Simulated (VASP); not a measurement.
# AlCo4 (Cmmm) in VASP: single point with PBE

Aim: the single point of AlCo4 with PBE.

Everything below comes from runs of VASP 6.6.1. Logs are shortened: lines on timing, memory, paths and dates and some standing lists are left out, and cuts for length are marked.

## Step 1: The cell of the first run

It takes space group Cmmm (No. 65, orthorhombic). The conventional cell has a = 5.824 Å, b = 6.310 Å, c = 3.733 Å, α = 90.00°, β = 90.00°, γ = 90.00°. Al (site symmetry mmm) has 6 Co at 1.73 to 2.21 Å within 2.3 Å. Co (site symmetry 2mm) has 1 Al at 1.73 Å and 1 Co at 2.36 Å within 2.4 Å. Within 3.1 Å of Co (site symmetry m2m) lie 2 Al at 2.21 Å and 11 Co at 2.38 to 3.01 Å.

The cell was generated, and may not be a known phase.

## Step 2: Single point, PBE, collinear spin, antiferromagnetic start

The input, INCAR:

```
SYSTEM = AlCo4
PREC     = Accurate       ! precision mode
ENCUT    = 540            ! plane-wave cutoff, eV
EDIFF    = 1E-6           ! SCF threshold, eV
ISMEAR   = 0              ! smearing method
SIGMA    = 0.1            ! smearing width, eV
LREAL    = .False.        ! projectors in reciprocal space
LASPH    = .True.         ! aspherical terms in the spheres
NELM     = 300            ! most SCF steps
ALGO     = All            ! electronic algorithm
ISIF     = 2              ! what is computed and relaxed
LWAVE    = .False.        ! write WAVECAR
LCHARG   = .False.        ! write CHGCAR
ISPIN    = 2              ! spin polarisation
MAGMOM   = 0 -3 -3 3 3    ! initial moments
LORBIT   = 11             ! projections on sites
LMAXMIX  = 4              ! l up to which the mixer works
GGA      = PE             ! functional
NBANDS   = 32             ! bands
GGA_COMPAT= .False.      
ISEARCH  = 1            
KPAR     = 4
```

The input, KPOINTS:

```
Automatic mesh
0
Gamma
  4 4 6
  0 0 0
```

The input, POSCAR:

```
AlCo4
1.0
    2.9119048700     -3.1548441900      0.0000000000
    2.9119048700      3.1548441900      0.0000000000
    0.0000000000      0.0000000000      3.7333811100
Al Co
1 4
Direct
    0.5000000000      0.5000000000      0.0000000000
    0.7975382000      0.7975382000      0.0000000000
    0.2024618000      0.2024618000      0.0000000000
    0.3113744500      0.6886255500      0.5000000000
    0.6886255500      0.3113744500      0.5000000000
```

Potentials or basis: VASP PAW PBE potentials, release 64 (Al, Co).

Started as:

```
$ cat potpaw_PBE.64/Al/POTCAR potpaw_PBE.64/Co/POTCAR > POTCAR
$ mpirun -np 4 vasp_std > vasp.out
```

OUTCAR:

```text
SYSTEM = AlCo4
   PREC = Accurate
   ENCUT = 540
   EDIFF = 1E-6
   ISMEAR = 0
   LREAL = .False.
   LASPH = .True.
   NELM = 300
   ISIF = 2
   ISPIN = 2
   LORBIT = 11
   GGA = PE

 ion  position               nearest neighbor table
   1  0.500  0.500  0.000-   2 1.73   3 1.73   4 2.21   5 2.21   4 2.21   5 2.21
   2  0.798  0.798  0.000-   1 1.73   3 2.36   4 2.81   5 2.81   4 2.81   5 2.81   5 2.96   5 2.96
                             4 2.96   4 2.96
   3  0.202  0.202  0.000-   1 1.73   2 2.36   4 2.81   5 2.81   4 2.81   5 2.81   4 2.96   4 2.96
                             5 2.96   5 2.96
   4  0.311  0.689  0.500-   1 2.21   1 2.21   5 2.38   2 2.81   3 2.81   2 2.81   3 2.81   3 2.96
                             3 2.96   2 2.96   2 2.96   5 3.01   5 3.01
   5  0.689  0.311  0.500-   1 2.21   1 2.21   4 2.38   2 2.81   3 2.81   2 2.81   3 2.81   3 2.96
                             3 2.96   2 2.96   2 2.96   4 3.01   4 3.01

  LATTYP: Found a base centered orthorhombic cell.
 ALAT       =     5.8238097400
 B/A-ratio  =     1.0834296898
 C/A-ratio  =     0.6410547866

  Lattice vectors:

 A1 = (   2.9119048700,  -3.1548441900,   0.0000000000)
 A2 = (   2.9119048700,   3.1548441900,   0.0000000000)
 A3 = (   0.0000000000,   0.0000000000,   3.7333811100)

Analysis of symmetry for initial positions (statically):
=====================================================================
 Subroutine PRICEL returns:
 Original cell was already a primitive cell.

 Routine SETGRP: Setting up the symmetry group for a
 base centered orthorhombic supercell.

 Subroutine GETGRP returns: Found  8 space group operations
 (whereof  8 operations were pure point group operations)
 out of a pool of  8 trial point group operations.

The static configuration has the point symmetry D_2h.

Analysis of symmetry for dynamics (positions and initial velocities):
=====================================================================
 Subroutine PRICEL returns:
 Original cell was already a primitive cell.

 Routine SETGRP: Setting up the symmetry group for a
 base centered orthorhombic supercell.

 Subroutine GETGRP returns: Found  8 space group operations
 (whereof  8 operations were pure point group operations)
 out of a pool of  8 trial point group operations.

The dynamic configuration has the point symmetry D_2h.

Analysis of structural, dynamic, and magnetic symmetry:
=====================================================================
 Subroutine PRICEL returns:
 Original cell was already a primitive cell.

 Routine SETGRP: Setting up the symmetry group for a
 base centered orthorhombic supercell.

[... 147 lines left out ...]
   NGX = 17   NGY = 17   NGZ = 15

 number of electron      38.9999994 magnetization      -0.0817925

 number of electron      38.9999994 magnetization       5.3658233

 Free energy of the ion-electron system (eV)
  ---------------------------------------------------
  ext. energy  EPLUGINS =         0.00000000
  ---------------------------------------------------
  free energy    TOTEN  =       -22.57660065 eV

  energy without entropy =      -22.54148741  energy(sigma->0) =      -22.55904403

 E-fermi :   7.4202     XC(G=0): -11.6052

 val. band max:        7.4144420579   @ k =   0.0000   0.0000   0.1667
 cond. band min:       7.4244932957   @ k =   0.5000   0.5000   0.1667
 fundamental gap:      0.0100512377
 Fermi energy:         7.4201821725

 spin component 1

 k-point     1 :       0.0000    0.0000    0.0000
  band No.  band energies     occupation
      1      -1.1378      1.00000
      2       2.9643      1.00000
      3       3.2939      1.00000
      4       3.5689      1.00000
      5       3.6652      1.00000
      6       3.9226      1.00000
[... 805 lines left out ...]
     30      15.5674      0.00000
     31      15.7306      0.00000

 [... further k-points ...]

 spin component 2

 k-point     1 :       0.0000    0.0000    0.0000
  band No.  band energies     occupation
      1      -1.1657      1.00000
      2       3.5048      1.00000
      3       4.1371      1.00000
      4       4.4280      1.00000
      5       4.6222      1.00000
      6       4.9508      1.00000
[... 805 lines left out ...]
     30      15.8644      0.00000
     31      16.0149      0.00000

 [... further k-points ...]

 [bands above 31 left out]

------------------------ aborting loop because EDIFF is reached ----------------------------------------

  FORCE on cell =-STRESS in cart. coord.  units (eV):
  Direction    XX          YY          ZZ          XY          YZ          ZX
  --------------------------------------------------------------------------------------
  -------------------------------------------------------------------------------------
  Total       35.5123013     -6.9322725      0.8853872      0.0000000      0.0000000      0.0000000
  in kB      829.4724762   -161.9193641     20.6802801      0.0000000      0.0000000      0.0000000
  external PRESSURE =     229.4111307 kB  Pullay stress =       0.0000000 kB

 VOLUME and BASIS-vectors are now :
 -----------------------------------------------------------------------------
  energy-cutoff  :      540.00
  volume of cell :       68.59
      direct lattice vectors                 reciprocal lattice vectors
     2.911904870 -3.154844190  0.000000000     0.171708906 -0.158486432  0.000000000
     2.911904870  3.154844190  0.000000000     0.171708906  0.158486432  0.000000000
     0.000000000  0.000000000  3.733381110     0.000000000  0.000000000  0.267853715

 POSITION                                       TOTAL-FORCE (eV/Angst)
 -----------------------------------------------------------------------------------
      2.91190      0.00000      0.00000         0.000000     -0.000000      0.000000
      4.64471      0.00000      0.00000        11.442430     -0.000000      0.000000
      1.17910      0.00000      0.00000       -11.442430     -0.000000      0.000000
      2.91190      1.19017      1.86669         0.000000      2.339381      0.000000
      2.91190     -1.19017      1.86669         0.000000     -2.339381      0.000000
 -----------------------------------------------------------------------------------
    total drift:                                0.000000     -0.000000     -0.000000

  FREE ENERGIE OF THE ION-ELECTRON SYSTEM (eV)
  ---------------------------------------------------
  free  energy   TOTEN  =       -22.5766006518 eV

  energy  without entropy=      -22.5414864072  energy(sigma->0) =      -22.55904353

 total charge

# of ion       s       p       d       tot
------------------------------------------
    1        0.590   0.646   0.000   1.236
    2        0.436   0.351   7.517   8.305
    3        0.436   0.351   7.517   8.305
    4        0.416   0.378   7.310   8.104
    5        0.416   0.378   7.310   8.104
--------------------------------------------------
tot          2.294   2.104  29.654  34.052

 magnetization (x)

# of ion       s       p       d       tot
------------------------------------------
    1       -0.014  -0.050   0.000  -0.064
    2       -0.002  -0.027   1.305   1.276
    3       -0.002  -0.027   1.305   1.276
    4       -0.000  -0.022   1.553   1.530
    5       -0.000  -0.022   1.553   1.530
--------------------------------------------------
tot         -0.018  -0.149   5.716   5.549
```

OSZICAR:

```text
N       E                     dE             d eps       ncg     rms           ort
DAV:   1     0.265372074261E+03    0.26537E+03   -0.20123E+04   896   0.170E+03
DAV:   2    -0.893569594768E+01   -0.27431E+03   -0.25822E+03   896   0.309E+02
[... 13 lines left out ...]
CGA:  59    -0.225765840409E+02   -0.89632E-05   -0.88874E-05   896   0.353E-04  -0.163E-05
CGA:  60    -0.225765920050E+02   -0.79641E-05   -0.80762E-05   896   0.100E-03  -0.100E-05
CGA:  61    -0.225765969827E+02   -0.49777E-05   -0.49458E-05   896   0.879E-05  -0.375E-06
CGA:  62    -0.225765981825E+02   -0.11999E-05   -0.11967E-05   896   0.232E-04   0.136E-06
CGA:  63    -0.225766004161E+02   -0.22336E-05   -0.22422E-05   896   0.307E-05   0.303E-06
CGA:  64    -0.225766006518E+02   -0.23564E-06   -0.23598E-06   896   0.388E-05   0.119E-07
   1 F= -.22576601E+02 E0= -.22559044E+02  d E =-.351142E-01  mag=     5.3658
```

stdout:

```text
POSCAR found type information on POSCAR AlCo
 POSCAR found :  2 types and       5 ions
 scaLAPACK will be used
 LDA part: xc-table for (Slater+PW92), standard interpolation
 POSCAR, INCAR and KPOINTS ok, starting setup
 FFT: planning ... GRIDC
[... 95 lines left out ...]
 gam= 0.668 trial= 0.241  step=  0.3077 mean=  0.2408
 gam= 0.743 g(H,U,f)=  0.304E-01 0.355E-01 0.351E-02 ort(H,U,f) =-0.690E-02 0.979E-03 0.479E-02
 gam= 0.743 trial= 0.247  step=  0.1880 mean=  0.2475
 gam= 1.219 g(H,U,f)=  0.176E-01 0.494E-01 0.178E-01 ort(H,U,f) =-0.667E-03 0.458E-02-0.424E-02
 gam= 1.219 trial= 0.242  step=  0.1899 mean=  0.2415
 gam= 0.562 g(H,U,f)=  0.178E-01 0.224E-01 0.739E-02 ort(H,U,f) =-0.102E-01 0.158E-01-0.620E-02
 gam= 0.562 trial= 0.236  step=  0.2017 mean=  0.2364
 gam= 1.456 g(H,U,f)=  0.169E-01 0.467E-01 0.573E-02 ort(H,U,f) = 0.463E-
```

It took 2 min on 4 MPI ranks of Intel Xeon 6975P-C (Granite Rapids), shared host; peak memory 0.37 GiB.

Results:

```
Free energy                                           : -22.5766 eV
Pressure                                              : 22.9 GPa
Largest force                                         : 11.442 eV/Å
Net moment                                            : 5.37 μB per cell
Site moments                                          : Al -0.06; Co +1.28, +1.53 (each value once) μB
Valence electrons inside the program's atomic spheres : Al 1.24; Co 8.30, 8.10 (each value once)
```

Forces on the atoms (eV/Å):
```
Al    0.000   0.000   0.000
Co   11.442   0.000   0.000
Co  -11.442   0.000   0.000
Co    0.000   2.339   0.000
Co    0.000  -2.339   0.000
```

Stress tensor (GPa, compression positive):
```
 82.95   0.00   0.00
  0.00 -16.19   0.00
  0.00   0.00   2.07
```

Levels at points of the mesh, in eV from the Fermi level:
Spin up:
```
           k point  band 20  band 21  band 22  band 23  band 24  band 25
(0.00, 0.00, 0.00)    -0.92    -0.87    -0.01     1.64     1.81     2.25
(0.50, 0.00, 0.00)    -1.08    -1.07    -0.99     2.29     2.79     4.32
(0.50, 0.50, 0.00)    -1.25    -1.24    -1.11    -0.62    -0.20     5.41
(0.00, 0.00, 0.50)    -1.30    -1.21    -0.92     3.42     3.93     4.02
(0.50, 0.00, 0.50)    -1.18    -0.71    -0.29    -0.02     0.17     4.19
(0.50, 0.50, 0.50)    -1.27    -1.06    -0.97    -0.84     0.59     1.81
```
Spin down:
```
           k point  band 14  band 15  band 16  band 17  band 18  band 19  band 20  band 21
(0.00, 0.00, 0.00)    -0.14    -0.13    -0.13     0.15     0.29     0.45     0.52     0.63
(0.50, 0.00, 0.00)    -0.50    -0.50    -0.11    -0.05    -0.03     0.38     0.39     0.44
(0.50, 0.50, 0.00)    -0.87    -0.59    -0.32    -0.15     0.06     0.10     0.20     0.22
(0.00, 0.00, 0.50)    -0.57    -0.45    -0.16    -0.16     0.03     0.08     0.33     0.55
(0.50, 0.00, 0.50)    -0.68    -0.67    -0.60     0.01     0.08     0.29     0.39     0.70
(0.50, 0.50, 0.50)    -0.73    -0.67    -0.26    -0.25    -0.08     0.26     0.33     0.36
```

Caveat: the k points lie up to 0.37 Å⁻¹ apart; atoms lie so close that the PAW spheres overlap strongly, which falsifies energies and pressures; forces of over 1 eV/Å act on the atoms, so gaps and moduli don't describe the material at rest.
